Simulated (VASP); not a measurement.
# InGaP2 (P6/mmm) in VASP: single point with PBE

Aim: the single point of InGaP2 with PBE.

Everything below comes from runs of VASP 6.6.1. Logs are shortened: lines on timing, memory, paths and dates and some standing lists are left out, and cuts for length are marked.

### Step 1. The cell of the first run

The structure is hexagonal, space group P6/mmm (No. 191). The conventional cell has a = 4.044 Å, b = 4.044 Å, c = 5.999 Å, α = 90.00°, β = 90.00°, γ = 120.00°. In (site symmetry 6/mmm) has 2 P at 1.63 Å within 2.2 Å. Within 1.8 Å of Ga (site symmetry 6/mmm) lie 2 P at 1.37 Å. Within 1.8 Å of P (site symmetry 6mm) lie 1 Ga at 1.37 Å and 1 In at 1.63 Å.

### Step 2. Single point, PBE

INCAR

```
PREC = Accurate
ENCUT = 520
EDIFF = 1E-6
ISMEAR = 0
SIGMA = 0.1
LREAL = F
LASPH = T
NELM = 60
ALGO = Normal
ISIF = 2
LWAVE = F
LCHARG = F
GGA = PE
NBANDS = 26
```

KPOINTS

```
Automatic mesh
0
Gamma
  6 6 4
```

POSCAR

```
InGaP2
1.0
    4.0444396700      0.0000000000      0.0000000000
   -2.0222198400      3.5025875000      0.0000000000
    0.0000000000      0.0000000000      5.9987959800
In Ga P
1 1 2
Direct
    0.0000000000      0.0000000000      0.0000000000
    0.0000000000      0.0000000000      0.5000000000
    0.0000000000      0.0000000000      0.7282594300
    0.0000000000      0.0000000000      0.2717405700
```

Potentials or basis: VASP PAW PBE potentials, release 64 (In_d, Ga_d, P).

Run with:

```console
$ cat potpaw_PBE.64/In_d/POTCAR potpaw_PBE.64/Ga_d/POTCAR potpaw_PBE.64/P/POTCAR > POTCAR
$ mpirun -np 1 vasp_std > vasp.out
```

OUTCAR:

```text
PREC = Accurate
   ENCUT = 520
   EDIFF = 1E-6
   ISMEAR = 0
   LREAL = F
   LASPH = T
   NELM = 60
   ISIF = 2
   GGA = PE

 ion  position               nearest neighbor table
   1  0.000  0.000  0.000-   3 1.63   4 1.63   2 3.00   2 3.00
   2  0.000  0.000  0.500-   3 1.37   4 1.37   1 3.00   1 3.00
   3  0.000  0.000  0.728-   2 1.37   1 1.63   4 2.74
   4  0.000  0.000  0.272-   2 1.37   1 1.63   3 2.74

 -----------------------------------------------------------------------------
|                                                                             |
|           W    W    AA    RRRRR   N    N  II  N    N   GGGG   !!!           |
|           W    W   A  A   R    R  NN   N  II  NN   N  G    G  !!!           |
|           W    W  A    A  R    R  N N  N  II  N N  N  G       !!!           |
|           W WW W  AAAAAA  RRRRR   N  N N  II  N  N N  G  GGG   !            |
|           WW  WW  A    A  R   R   N   NN  II  N   NN  G    G                |
|           W    W  A    A  R    R  N    N  II  N    N   GGGG   !!!           |
|                                                                             |
|     The distance between some ions is very small. Please check the          |
|     nearest-neighbor list in the OUTCAR file.                               |
|     I HOPE YOU KNOW WHAT YOU ARE DOING!                                     |
|                                                                             |
 -----------------------------------------------------------------------------

  LATTYP: Found a hexagonal cell.
 ALAT       =     4.0444396700
 C/A-ratio  =     1.4832205372

  Lattice vectors:

 A1 = (   4.0444396700,   0.0000000000,   0.0000000000)
 A2 = (  -2.0222198400,   3.5025875000,   0.0000000000)
 A3 = (   0.0000000000,   0.0000000000,   5.9987959800)

Analysis of symmetry for initial positions (statically):
=====================================================================
 Subroutine PRICEL returns:
 Original cell was already a primitive cell.

 Routine SETGRP: Setting up the symmetry group for a
 hexagonal supercell.

 Subroutine GETGRP returns: Found 24 space group operations
 (whereof 24 operations were pure point group operations)
 out of a pool of 24 trial point group operations.

The static configuration has the point symmetry D_6h.

Analysis of symmetry for dynamics (positions and initial velocities):
=====================================================================
 Subroutine PRICEL returns:
 Original cell was already a primitive cell.

 Routine SETGRP: Setting up the symmetry group for a
 hexagonal supercell.

 Subroutine GETGRP returns: Found 24 space group operations
 (whereof 24 operations were pure point group operations)
 out of a pool of 24 trial point group operations.

The dynamic configuration has the point symmetry D_6h.

 Subroutine INISYM returns: Found 24 space group operations
 (whereof 24 operations are pure point group operations),
 and found     1 'primitive' translations

----------------------------------------------------------------------------------------

                                     Primitive cell

  volume of cell :      84.9790

  direct lattice vectors                    reciprocal lattice vectors
     4.044439670  0.000000000  0.000000000     0.247253039  0.142751609  0.000000000
    -2.022219840  3.502587500  0.000000000     0.000000000  0.285503217  0.000000000
     0.000000000  0.000000000  5.998795980     0.000000000  0.000000000  0.166700118

  length of vectors
     4.044439670  4.044439674  5.998795980     0.285503218  0.285503217  0.166700118

  position of ions in fractional coordinates (direct lattice)
     0.000000000  0.000000000  0.000000000
     0.000000000  0.000000000  0.500000000
     0.000000000  0.000000000  0.728259430
     0.000000000  0.000000000  0.271740570

  ion indices of the primitive-cell ions
   primitive index   ion index
                 1           1
                 2           2
                 3           3
                 4           4

----------------------------------------------------------------------------------------

 KPOINTS: Automatic mesh

Automatic generation of k-mesh.
 Grid dimensions read from file:
 generate k-points for:    6    6    4

 Generating k-lattice:

  Cartesian coordinates                     Fractional coordinates (reciprocal lattice)
     0.041208840  0.023791935  0.000000000     0.166666667  0.000000000  0.000000000
     0.000000000  0.047583870  0.000000000     0.000000000  0.166666667  0.000000000
     0.000000000  0.000000000  0.041675030     0.000000000  0.000000000  0.250000000

  Length of vectors
     0.047583870  0.047583870  0.041675030

  Shift w.r.t. Gamma in fractional coordinates (k-lattice)
     0.000000000  0.000000000  0.000000000

 Subroutine IBZKPT returns following result:
 ===========================================

 Found     21 irreducible k-points:

 Following reciprocal coordinates:
            Coordinates               Weight
  0.000000  0.000000  0.000000      1.000000
  0.166667  0.000000  0.000000      6.000000
  0.333333  0.000000  0.000000      6.000000
  0.500000  0.000000  0.000000      3.000000
  0.166667  0.166667  0.000000      6.000000
  0.333333  0.166667  0.000000     12.000000
[... 13 lines left out ...]
  0.333333  0.166667  0.500000     12.000000
  0.333333  0.333333  0.500000      2.000000
   k-points           NKPTS =     21   k-points in BZ     NKDIM =     21   number of bands    NBANDS=     26
   number of dos      NEDOS =    301   number of ions     NIONS =      4
   total plane-waves  NPLWV =  43200
   dimension x,y,z NGX =    30 NGY =   30 NGZ =   48
   dimension x,y,z NGXF=    60 NGYF=   60 NGZF=   96
   ions per type =               1   1   2
   NGX,Y,Z   is equivalent  to a cutoff of  12.33, 12.33, 13.30 a.u.
   NGXF,Y,Z  is equivalent  to a cutoff of  24.66, 24.66, 26.60 a.u.
 SYSTEM =  unknown system
   PREC   = accura    normal or accurate (medium, high low for compatibility)
   ISTART =      0    job   : 0-new  1-cont  2-samecut
   ICHARG =      2    charge: 1-file 2-atom 10-const
   ISPIN  =      1    spin polarized calculation?
   LNONCOLLINEAR =      F non collinear calculations
   LSORBIT =      F    spin-orbit coupling
   LASPH  =      T    aspherical Exc in radial PAW
   ENCUT  =  520.0 eV  38.22 Ry    6.18 a.u.   7.52  7.52 11.15*2*pi/ulx,y,z
   NELM   =     60;   NELMIN=  2; NELMDL= -5     # of ELM steps
   EDIFF  = 0.1E-05   stopping-criterion for ELM
   LREAL  =      F    real-space projection
   EDIFFG = 0.1E-04   stopping-criterion for IOM
   NSW    =      0    number of steps for IOM
   IBRION =     -1    ionic relax: 0-MD 1-quasi-New 2-CG
   NFREE  =      0    steps in history (QN), initial steepest desc. (CG)
   ISIF   =      2    stress and relaxation
   ISYM   =      2    0-nonsym 1-usesym 2-fastsym
   POTIM  = 0.5000    time-step for ionic-motion
   TEBEG  =    0.0;   TEEND  =   0.0 temperature during run
   PSTRESS=    0.0 pullay stress
   NELECT =      36.0000    total number of electrons
   NUPDOWN=      -1.0000    fix difference up-down
   EMIN   =  10.00;   EMAX   =-10.00  energy-range for DOS
   EFERMI =   0.00;   METHOD = LEGACY
   ISMEAR =     0;   SIGMA  =   0.10  broadening in eV -4-tet -1-fermi 0-gaus
   EFERMI_NEDOS =   21; number of points for ismear=-14 and -15
   IALGO  =     38    algorithm
   IMIX   =      4    mixing-type and parameters
     AMIX     =   0.40;   BMIX     =  1.00
     AMIX_MAG =   1.60;   BMIX_MAG =  1.00
  volume/ion in A,a.u.               =      21.24       143.37
  Fermi-wavevector in a.u.,A,eV,Ry     =   1.229528  2.323472 20.568468  1.511740
  Thomas-Fermi vector in A             =   2.364412
   LORBIT       =      0    0 simple, 1 ext, 2 COOP (PROOUT), +10 PAW based schemes
   GGA     = PE    functional components
   LHFCALC =     F    Hartree Fock is set to
   AEXX    =    0.0000 exact exchange contribution
   IVDW    =     0    specifies the selected vdW correction
   LEPSILON=     F    determine dielectric tensor
   LRPA    =     F    only Hartree local field effects (RPA)
 non-spin polarized calculation
 Gauss-broadening in eV      SIGMA  =   0.10
  energy-cutoff  :      520.00
  volume of cell :       84.98
 maximum number of plane-waves:      2313
   NGX = 15   NGY = 15   NGZ = 23

 number of electron      35.9999998 magnetization

 Free energy of the ion-electron system (eV)
  ---------------------------------------------------
  ext. energy  EPLUGINS =         0.00000000
  ---------------------------------------------------
  free energy    TOTEN  =        41.11032457 eV

  energy without entropy =       41.11287339  energy(sigma->0) =       41.11159898

 E-fermi :   5.6397     XC(G=0):  -9.1421

 val. band max:        5.6121068932   @ k =   0.1667   0.0000   0.0000
 cond. band min:       5.8027599451   @ k =   0.1667   0.1667   0.0000
 fundamental gap:      0.1906530519
 Fermi energy:         5.6397065887

 k-point     1 :       0.0000    0.0000    0.0000
  band No.  band energies     occupation
      1     -18.5598      2.00000
      2     -15.7253      2.00000
      3     -15.6667      2.00000
      4     -15.6667      2.00000
      5     -12.9194      2.00000
      6     -12.9194      2.00000
[... 18 lines left out ...]
     25      11.8233      0.00000
     26      13.7056      0.00000

 k-point     2 :       0.1667    0.0000    0.0000
  band No.  band energies     occupation
      1     -18.5591      2.00000
      2     -15.7237      2.00000
      3     -15.6687      2.00000
      4     -15.6672      2.00000
      5     -12.9262      2.00000
      6     -12.9211      2.00000
[... 18 lines left out ...]
     25      12.3728      0.00000
[... 521 lines left out ...]
     25      13.0399      0.00000
     26      14.0215      0.00000

 k-point    21 :       0.3333    0.3333    0.5000
  band No.  band energies     occupation
      1     -18.4442      2.00000
      2     -15.8981      2.00000
      3     -15.6703      2.00000
      4     -15.6703      2.00000
      5     -12.9453      2.00000
      6     -12.9453      2.00000
[... 18 lines left out ...]
     25      13.1355      0.00000
     26      13.1355      0.00000

------------------------ aborting loop because EDIFF is reached ----------------------------------------

  FORCE on cell =-STRESS in cart. coord.  units (eV):
  Direction    XX          YY          ZZ          XY          YZ          ZX
  --------------------------------------------------------------------------------------
  -------------------------------------------------------------------------------------
  Total        0.4478820      0.4478820    366.4617136     -0.0000000      0.0000000      0.0000000
  in kB        8.4442823      8.4442823   6909.1996720     -0.0000000      0.0000000      0.0000000
  external PRESSURE =    2308.6960789 kB  Pullay stress =       0.0000000 kB

 VOLUME and BASIS-vectors are now :
 -----------------------------------------------------------------------------
  energy-cutoff  :      520.00
  volume of cell :       84.98
      direct lattice vectors                 reciprocal lattice vectors
     4.044439670  0.000000000  0.000000000     0.247253039  0.142751609  0.000000000
    -2.022219840  3.502587500  0.000000000     0.000000000  0.285503217  0.000000000
     0.000000000  0.000000000  5.998795980     0.000000000  0.000000000  0.166700118

 POSITION                                       TOTAL-FORCE (eV/Angst)
 -----------------------------------------------------------------------------------
      0.00000      0.00000      0.00000         0.000000      0.000000      0.000000
      0.00000      0.00000      2.99940         0.000000      0.000000      0.000000
      0.00000      0.00000      4.36868         0.000000      0.000000     32.621675
      0.00000      0.00000      1.63012        -0.000000     -0.000000    -32.621675
 -----------------------------------------------------------------------------------
    total drift:                                0.000000      0.000000      0.000000

  FREE ENERGIE OF THE ION-ELECTRON SYSTEM (eV)
  ---------------------------------------------------
  free  energy   TOTEN  =        41.1103245743 eV

  energy  without entropy=       41.1128733855  energy(sigma->0) =       41.11159898
```

Wall time 53 s (1 thread of Intel Xeon Platinum 8259CL at 2.50GHz (Skylake/Cascade Lake), shared host); peak memory 0.21 GiB.

Results:

```yaml
Free_energy: 41.1103 eV
Pressure: 230.9 GPa
Largest_force: 32.622 eV/Å
Band_gap_on_the_k_mesh: zero (band 18 reaches 6.26 eV, above the bottom of band 19 at 5.41 eV)
```

Forces in eV/Å, atoms in the order of the input:
```
In    0.000   0.000   0.000
Ga    0.000   0.000   0.000
P     0.000   0.000  32.622
P     0.000   0.000 -32.622
```

Caveat: spin-orbit coupling is left out, which moves the levels of the heavy elements; forces of over 1 eV/Å act on the atoms, so gaps and moduli don't describe the material at rest.
